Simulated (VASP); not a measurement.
# InPd (Pm-3m) in VASP: notebook

Aim: see how the results for InPd move with the level of theory and the settings. Levels: PBEsol, r2SCAN. Tasks: single point.

Program: VASP 6.6.1. These are calculated values, not measurements. Logs are shortened: lines on timing, memory, paths and dates and some standing lists are left out, and cuts for length are marked.

### 1 The cell of the first run

It takes space group Pm-3m (No. 221, cubic). The conventional cell has a = 3.272 Å, b = 3.272 Å, c = 3.272 Å, α = 90.00°, β = 90.00°, γ = 90.00°. In (site symmetry m-3m) has 8 Pd at 2.83 Å and 6 In at 3.27 Å within 3.7 Å. Pd (site symmetry m-3m) has 8 In at 2.83 Å and 6 Pd at 3.27 Å within 3.7 Å.

### 2 Single point, PBEsol

INCAR

```
SYSTEM = InPd
PREC = Accurate
ENCUT = 500
EDIFF = 1E-6
ISMEAR = 0
SIGMA = 0.05
LREAL = .False.
LASPH = .True.
NELM = 120
ALGO = Normal
ISIF = 2
LWAVE = .False.
LCHARG = .True.
GGA = PS
LELF = .True.
LVHAR = .True.
NBANDS = 18
GGA_COMPAT = .False.
```

KPOINTS

```
Automatic mesh
0
Gamma
  10 10 10
  0 0 0
```

POSCAR

```
InPd
1.0
    3.2718854293      0.0000000000      0.0000000000
    0.0000000000      3.2718854293      0.0000000000
    0.0000000000      0.0000000000      3.2718854293
In Pd
1 1
Direct
    0.0000000000      0.0000000000      0.0000000000
    0.5000000000      0.5000000000      0.5000000000
```

Potentials or basis: VASP PAW PBE potentials, release 64 (In_d, Pd).

Command:

```sh
> cat potpaw_PBE.64/In_d/POTCAR potpaw_PBE.64/Pd/POTCAR > POTCAR
> mpirun -np 1 vasp_std > vasp.out
```

OUTCAR:

```text
SYSTEM = InPd
   PREC = Accurate
   ENCUT = 500
   EDIFF = 1E-6
   ISMEAR = 0
   LREAL = .False.
   LASPH = .True.
   NELM = 120
   ISIF = 2
   GGA = PS

 ion  position               nearest neighbor table
   1  0.000  0.000  0.000-   2 2.83   2 2.83   2 2.83   2 2.83   2 2.83   2 2.83   2 2.83   2 2.83

   2  0.500  0.500  0.500-   1 2.83   1 2.83   1 2.83   1 2.83   1 2.83   1 2.83   1 2.83   1 2.83

  LATTYP: Found a simple cubic cell.
 ALAT       =     3.2718854293

  Lattice vectors:

 A1 = (   3.2718854293,   0.0000000000,   0.0000000000)
 A2 = (   0.0000000000,   3.2718854293,   0.0000000000)
 A3 = (   0.0000000000,   0.0000000000,   3.2718854293)

Analysis of symmetry for initial positions (statically):
=====================================================================
 Subroutine PRICEL returns:
 Original cell was already a primitive cell.

 Routine SETGRP: Setting up the symmetry group for a
 simple cubic supercell.

 Subroutine GETGRP returns: Found 48 space group operations
 (whereof 48 operations were pure point group operations)
 out of a pool of 48 trial point group operations.

The static configuration has the point symmetry O_h .

Analysis of symmetry for dynamics (positions and initial velocities):
=====================================================================
 Subroutine PRICEL returns:
 Original cell was already a primitive cell.

 Routine SETGRP: Setting up the symmetry group for a
 simple cubic supercell.

 Subroutine GETGRP returns: Found 48 space group operations
 (whereof 48 operations were pure point group operations)
 out of a pool of 48 trial point group operations.

The dynamic configuration has the point symmetry O_h .

 Subroutine INISYM returns: Found 48 space group operations
 (whereof 48 operations are pure point group operations),
 and found     1 'primitive' translations

----------------------------------------------------------------------------------------

                                     Primitive cell

  volume of cell :      35.0263

  direct lattice vectors                    reciprocal lattice vectors
     3.271885429  0.000000000  0.000000000     0.305634174  0.000000000  0.000000000
     0.000000000  3.271885429  0.000000000     0.000000000  0.305634174  0.000000000
     0.000000000  0.000000000  3.271885429     0.000000000  0.000000000  0.305634174

  length of vectors
     3.271885429  3.271885429  3.271885429     0.305634174  0.305634174  0.305634174

  position of ions in fractional coordinates (direct lattice)
     0.000000000  0.000000000  0.000000000
     0.500000000  0.500000000  0.500000000

  ion indices of the primitive-cell ions
   primitive index   ion index
                 1           1
                 2           2

----------------------------------------------------------------------------------------

 KPOINTS: Automatic mesh

Automatic generation of k-mesh.
 Grid dimensions read from file:
 generate k-points for:   10   10   10

 Generating k-lattice:

  Cartesian coordinates                     Fractional coordinates (reciprocal lattice)
     0.030563417  0.000000000  0.000000000     0.100000000  0.000000000  0.000000000
     0.000000000  0.030563417  0.000000000     0.000000000  0.100000000  0.000000000
     0.000000000  0.000000000  0.030563417     0.000000000  0.000000000  0.100000000

  Length of vectors
     0.030563417  0.030563417  0.030563417

  Shift w.r.t. Gamma in fractional coordinates (k-lattice)
     0.000000000  0.000000000  0.000000000

 Subroutine IBZKPT returns following result:
 ===========================================

 Found     56 irreducible k-points:

 Following reciprocal coordinates:
            Coordinates               Weight
  0.000000  0.000000  0.000000      1.000000
  0.100000  0.000000  0.000000      6.000000
  0.200000  0.000000  0.000000      6.000000
  0.300000  0.000000  0.000000      6.000000
  0.400000  0.000000  0.000000      6.000000
  0.500000  0.000000  0.000000      3.000000
[... 16 lines left out ...]
  0.200000  0.100000  0.100000     24.000000
  0.300000  0.100000  0.100000     24.000000
 [... further k-points ...]
   k-points           NKPTS =     56   k-points in BZ     NKDIM =     56   number of bands    NBANDS=     18
   number of dos      NEDOS =    301   number of ions     NIONS =      2
   total plane-waves  NPLWV =  13824
   dimension x,y,z NGX =    24 NGY =   24 NGZ =   24
   dimension x,y,z NGXF=    48 NGYF=   48 NGZF=   48
   ions per type =               1   1
   NGX,Y,Z   is equivalent  to a cutoff of  12.19, 12.19, 12.19 a.u.
   NGXF,Y,Z  is equivalent  to a cutoff of  24.39, 24.39, 24.39 a.u.
 SYSTEM =  InPd
   PREC   = accura    normal or accurate (medium, high low for compatibility)
   ISTART =      0    job   : 0-new  1-cont  2-samecut
   ICHARG =      2    charge: 1-file 2-atom 10-const
   ISPIN  =      1    spin polarized calculation?
   LNONCOLLINEAR =      F non collinear calculations
   LSORBIT =      F    spin-orbit coupling
   LASPH  =      T    aspherical Exc in radial PAW
   ENCUT  =  500.0 eV  36.75 Ry    6.06 a.u.   5.97  5.97  5.97*2*pi/ulx,y,z
   NELM   =    120;   NELMIN=  2; NELMDL= -5     # of ELM steps
   EDIFF  = 0.1E-05   stopping-criterion for ELM
   LREAL  =      F    real-space projection
   EDIFFG = 0.1E-04   stopping-criterion for IOM
   NSW    =      0    number of steps for IOM
   IBRION =     -1    ionic relax: 0-MD 1-quasi-New 2-CG
   NFREE  =      0    steps in history (QN), initial steepest desc. (CG)
   ISIF   =      2    stress and relaxation
   ISYM   =      2    0-nonsym 1-usesym 2-fastsym
   POTIM  = 0.5000    time-step for ionic-motion
   TEBEG  =    0.0;   TEEND  =   0.0 temperature during run
   PSTRESS=    0.0 pullay stress
   NELECT =      23.0000    total number of electrons
   NUPDOWN=      -1.0000    fix difference up-down
   EMIN   =  10.00;   EMAX   =-10.00  energy-range for DOS
   EFERMI =   0.00;   METHOD = LEGACY
   ISMEAR =     0;   SIGMA  =   0.05  broadening in eV -4-tet -1-fermi 0-gaus
   EFERMI_NEDOS =   21; number of points for ismear=-14 and -15
   IALGO  =     38    algorithm
   IMIX   =      4    mixing-type and parameters
     AMIX     =   0.40;   BMIX     =  1.00
     AMIX_MAG =   1.60;   BMIX_MAG =  1.00
  volume/ion in A,a.u.               =      17.51       118.18
  Fermi-wavevector in a.u.,A,eV,Ry     =   1.422938  2.688963 27.548437  2.024753
  Thomas-Fermi vector in A             =   2.543589
   LORBIT       =      0    0 simple, 1 ext, 2 COOP (PROOUT), +10 PAW based schemes
   GGA     = PS    functional components
   LHFCALC =     F    Hartree Fock is set to
   AEXX    =    0.0000 exact exchange contribution
   IVDW    =     0    specifies the selected vdW correction
   LEPSILON=     F    determine dielectric tensor
   LRPA    =     F    only Hartree local field effects (RPA)
 non-spin polarized calculation
 Gauss-broadening in eV      SIGMA  =   0.05
  energy-cutoff  :      500.00
  volume of cell :       35.03
 maximum number of plane-waves:       912
 NGX is ok and might be reduce to    24

 number of electron      22.9999997 magnetization

 Free energy of the ion-electron system (eV)
  ---------------------------------------------------
  ext. energy  EPLUGINS =         0.00000000
  ---------------------------------------------------
  free energy    TOTEN  =        -9.99386199 eV

  energy without entropy =       -9.99202993  energy(sigma->0) =       -9.99294596

 E-fermi :  10.4310     XC(G=0): -12.4027

 val. band max:       10.3975628627   @ k =   0.5000   0.4000   0.3000
 cond. band min:      10.4322216720   @ k =   0.3000   0.1000   0.1000
 fundamental gap:      0.0346588093
 Fermi energy:        10.4309956076

 k-point     1 :       0.0000    0.0000    0.0000
  band No.  band energies     occupation
      1      -4.5367      2.00000
      2      -4.5367      2.00000
      3      -4.1226      2.00000
      4      -4.1226      2.00000
      5      -4.1226      2.00000
      6       0.2073      2.00000
[... 10 lines left out ...]
     17      20.9061      0.00000
     18      26.3138      0.00000

 k-point     2 :       0.1000    0.0000    0.0000
  band No.  band energies     occupation
      1      -4.5310      2.00000
      2      -4.5026      2.00000
      3      -4.1330      2.00000
      4      -4.1330      2.00000
      5      -4.1195      2.00000
      6       0.3662      2.00000
[... 10 lines left out ...]
     17      21.8306      0.00000
     18      25.9586      0.00000

 k-point     3 :       0.2000    0.0000    0.0000
  band No.  band energies     occupation
      1      -4.5161      2.00000
      2      -4.4136      2.00000
      3      -4.1601      2.00000
      4      -4.1601      2.00000
      5      -4.1113      2.00000
      6       0.8412      2.00000
[... 10 lines left out ...]
     17      24.3994      0.00000
     18      25.2594      0.00000

 k-point     4 :       0.3000    0.0000    0.0000
  band No.  band energies     occupation
      1      -4.4976      2.00000
      2      -4.3044      2.00000
      3      -4.1934      2.00000
      4      -4.1934      2.00000
      5      -4.1010      2.00000
      6       1.6224      2.00000
[... 375 lines left out ...]
      4      -4.1468      2.00000
      5      -4.1354      2.00000
      6       0.6805      2.00000
[... 10 lines left out ...]
     17      21.8297      0.00000
     18      25.3245      0.00000

 k-point    23 :       0.2000    0.1000    0.1000
  band No.  band energies     occupation
      1      -4.4644      2.00000
      2      -4.3872      2.00000
      3      -4.1777      2.00000
      4      -4.1751      2.00000
      5      -4.1357      2.00000
      6       1.1457      2.00000
[... 10 lines left out ...]
     17      24.0302      0.00000
     18      24.1015      0.00000

 k-point    24 :       0.3000    0.1000    0.1000
  band No.  band energies     occupation
      1      -4.4483      2.00000
      2      -4.2765      2.00000
      3      -4.2208      2.00000
      4      -4.2098      2.00000
      5      -4.1301      2.00000
      6       1.9037      2.00000
[... 10 lines left out ...]
     17      22.4199      0.00000
     18      23.1716      0.00000

 [... further k-points ...]

------------------------ aborting loop because EDIFF is reached ----------------------------------------

  FORCE on cell =-STRESS in cart. coord.  units (eV):
  Direction    XX          YY          ZZ          XY          YZ          ZX
  --------------------------------------------------------------------------------------
  -------------------------------------------------------------------------------------
  Total       -0.5449537     -0.5449537     -0.5449537     -0.0000000     -0.0000000      0.0000000
  in kB      -24.9273396    -24.9273396    -24.9273396     -0.0000000     -0.0000000      0.0000000
  external PRESSURE =     -24.9273396 kB  Pullay stress =       0.0000000 kB

 VOLUME and BASIS-vectors are now :
 -----------------------------------------------------------------------------
  energy-cutoff  :      500.00
  volume of cell :       35.03
      direct lattice vectors                 reciprocal lattice vectors
     3.271885429  0.000000000  0.000000000     0.305634174  0.000000000  0.000000000
     0.000000000  3.271885429  0.000000000     0.000000000  0.305634174  0.000000000
     0.000000000  0.000000000  3.271885429     0.000000000  0.000000000  0.305634174

 POSITION                                       TOTAL-FORCE (eV/Angst)
 -----------------------------------------------------------------------------------
      0.00000      0.00000      0.00000         0.000000      0.000000      0.000000
      1.63594      1.63594      1.63594         0.000000      0.000000      0.000000
 -----------------------------------------------------------------------------------
    total drift:                                0.000000      0.000000     -0.000000

  FREE ENERGIE OF THE ION-ELECTRON SYSTEM (eV)
  ---------------------------------------------------
  free  energy   TOTEN  =        -9.9938619920 eV

  energy  without entropy=       -9.9920299323  energy(sigma->0) =       -9.99294596
```

Wall time 20 s (1 thread of Intel Xeon 8481C, shared host); peak memory 0.16 GiB.

What came out:

* Free energy: -9.9939 eV
* Pressure: -2.5 GPa
* Band gap on the k mesh: zero (an odd number of electrons rules out a gap without spin polarisation)

Levels at points of the mesh, in eV from the Fermi level:
```
           k point  band 8  band 9  band 10  band 11  band 12  band 13  band 14  band 15
(0.00, 0.00, 0.00)   -3.93   -2.39    -2.39    -2.39     4.06     4.06     4.06     9.25
(0.50, 0.00, 0.00)   -3.92   -3.38    -3.38    -2.46    -1.23     9.41     9.41     9.78
(0.50, 0.50, 0.00)   -2.80   -2.80    -2.48    -2.48    -1.81     1.33     2.32     9.31
(0.50, 0.50, 0.50)   -5.00   -1.77    -1.77    -0.24     3.64     3.64     3.64     4.27
```

Caveat: the PAW data sets were made with another functional, which shifts forces and pressure a little; spin-orbit coupling is left out, which moves the levels of the heavy elements.

### 3 Single point, r2SCAN

POSCAR is that of step 2.

INCAR.step1

```
PREC = Accurate
ENCUT = 550
ISMEAR = 0
SIGMA = 0.05
LREAL = F
LASPH = T
NELM = 120
NBANDS = 18
GGA = PE
ALGO = Normal
EDIFF = 1E-5
LWAVE = T
LCHARG = F
GGA_COMPAT = F
```

INCAR.step2

```
PREC = Accurate
ENCUT = 550
EDIFF = 1E-6
ISMEAR = 0
SIGMA = 0.05
LREAL = F
LASPH = T
NELM = 120
ALGO = Normal
ISIF = 2
LWAVE = F
LCHARG = F
METAGGA = R2SCAN
LMIXTAU = T
NBANDS = 18
ISTART = 1
GGA_COMPAT = F
```

KPOINTS

```
regular mesh
0
Gamma
  10 10 10
```

Potentials or basis: VASP PAW PBE potentials, release 64 (In_d, Pd).

Command:

```sh
> cat potpaw_PBE.64/In_d/POTCAR potpaw_PBE.64/Pd/POTCAR > POTCAR
> cp INCAR.step1 INCAR
> mpirun -np 1 vasp_std > vasp.out
> cp INCAR.step2 INCAR
> mpirun -np 1 vasp_std > vasp.out
```

OUTCAR:

```text
PREC = Accurate
   ENCUT = 550
   EDIFF = 1E-6
   ISMEAR = 0
   LREAL = F
   LASPH = T
   NELM = 120
   ISIF = 2
   METAGGA = R2SCAN
   ISTART = 1

 ion  position               nearest neighbor table
   1  0.000  0.000  0.000-   2 2.83   2 2.83   2 2.83   2 2.83   2 2.83   2 2.83   2 2.83   2 2.83

   2  0.500  0.500  0.500-   1 2.83   1 2.83   1 2.83   1 2.83   1 2.83   1 2.83   1 2.83   1 2.83

  LATTYP: Found a simple cubic cell.
 ALAT       =     3.2718854293

  Lattice vectors:

 A1 = (   3.2718854293,   0.0000000000,   0.0000000000)
 A2 = (   0.0000000000,   3.2718854293,   0.0000000000)
 A3 = (   0.0000000000,   0.0000000000,   3.2718854293)

Analysis of symmetry for initial positions (statically):
=====================================================================
 Subroutine PRICEL returns:
 Original cell was already a primitive cell.

 Routine SETGRP: Setting up the symmetry group for a
 simple cubic supercell.

 Subroutine GETGRP returns: Found 48 space group operations
 (whereof 48 operations were pure point group operations)
 out of a pool of 48 trial point group operations.

The static configuration has the point symmetry O_h .

[... 159 lines left out ...]
  energy without entropy =      -46.63657030  energy(sigma->0) =      -46.63784048

 E-fermi :  10.5800     XC(G=0): -13.2448

 val. band max:       10.5735853774   @ k =   0.5000   0.4000   0.3000
 cond. band min:      10.5870163337   @ k =   0.3000   0.1000   0.1000
 fundamental gap:      0.0134309563
 Fermi energy:        10.5800363543

 k-point     1 :       0.0000    0.0000    0.0000
  band No.  band energies     occupation
      1      -5.1524      2.00000
      2      -5.1524      2.00000
      3      -4.7278      2.00000
      4      -4.7278      2.00000
      5      -4.7278      2.00000
      6      -0.0458      2.00000
[... 481 lines left out ...]
      5      -4.7358      2.00000
      6       1.7277      2.00000
[... 10 lines left out ...]
     17      23.1874      0.00000
     18      23.8498      0.00000

 [... further k-points ...]

------------------------ aborting loop because EDIFF is reached ----------------------------------------

  FORCE on cell =-STRESS in cart. coord.  units (eV):
  Direction    XX          YY          ZZ          XY          YZ          ZX
  --------------------------------------------------------------------------------------
  -------------------------------------------------------------------------------------
  Total        0.0344403      0.0344403      0.0344403     -0.0000000     -0.0000000     -0.0000000
  in kB        1.5753717      1.5753717      1.5753717     -0.0000000     -0.0000000     -0.0000000
  external PRESSURE =       1.5753717 kB  Pullay stress =       0.0000000 kB

 VOLUME and BASIS-vectors are now :
 -----------------------------------------------------------------------------
  energy-cutoff  :      550.00
  volume of cell :       35.03
      direct lattice vectors                 reciprocal lattice vectors
     3.271885429  0.000000000  0.000000000     0.305634174  0.000000000  0.000000000
     0.000000000  3.271885429  0.000000000     0.000000000  0.305634174  0.000000000
     0.000000000  0.000000000  3.271885429     0.000000000  0.000000000  0.305634174

 POSITION                                       TOTAL-FORCE (eV/Angst)
 -----------------------------------------------------------------------------------
      0.00000      0.00000      0.00000         0.000000      0.000000      0.000000
      1.63594      1.63594      1.63594         0.000000      0.000000      0.000000
 -----------------------------------------------------------------------------------
    total drift:                               -0.000000      0.000000      0.000000

  FREE ENERGIE OF THE ION-ELECTRON SYSTEM (eV)
  ---------------------------------------------------
  free  energy   TOTEN  =       -46.6391106682 eV

  energy  without entropy=      -46.6365702957  energy(sigma->0) =      -46.63784048
```

OSZICAR.step1:

```text
N       E                     dE             d eps       ncg     rms          rms(c)
DAV:   1     0.171850207497E+03    0.17185E+03   -0.11594E+04  2056   0.172E+03
DAV:   2     0.111558829182E+01   -0.17073E+03   -0.16351E+03  2036   0.377E+02
DAV:   3    -0.872361292681E+01   -0.98392E+01   -0.97439E+01  2302   0.942E+01
DAV:   4    -0.893350643485E+01   -0.20989E+00   -0.20975E+00  2416   0.123E+01
DAV:   5    -0.894287460949E+01   -0.93682E-02   -0.93675E-02  2714   0.252E+00    0.645E+00
DAV:   6    -0.877463913242E+01    0.16824E+00   -0.35995E-01  2306   0.825E+00    0.308E+00
DAV:   7    -0.874045929427E+01    0.34180E-01   -0.55194E-02  2588   0.435E+00    0.138E+00
DAV:   8    -0.873394310599E+01    0.65162E-02   -0.19186E-02  2236   0.124E+00    0.377E-01
DAV:   9    -0.873324840802E+01    0.69470E-03   -0.17488E-03  2634   0.639E-01    0.609E-02
DAV:  10    -0.873325366149E+01   -0.52535E-05   -0.38082E-05  2592   0.801E-02
   1 F= -.87332537E+01 E0= -.87323363E+01  d E =-.183462E-02
```

Wall time 2.8 min (1 thread of Intel Xeon (Emerald Rapids), shared host); peak memory 0.19 GiB.

Results:

```yaml
Free_energy: -46.6391 eV
Pressure: 0.2 GPa
Band_gap_on_the_k_mesh: zero (an odd number of electrons rules out a gap without spin polarisation)
```

Caveat: the PAW data sets were made with another functional, which shifts forces and pressure a little; spin-orbit coupling is left out, which moves the levels of the heavy elements.

The gap in the log of VASP goes by the Fermi energy; the results here count the filled bands.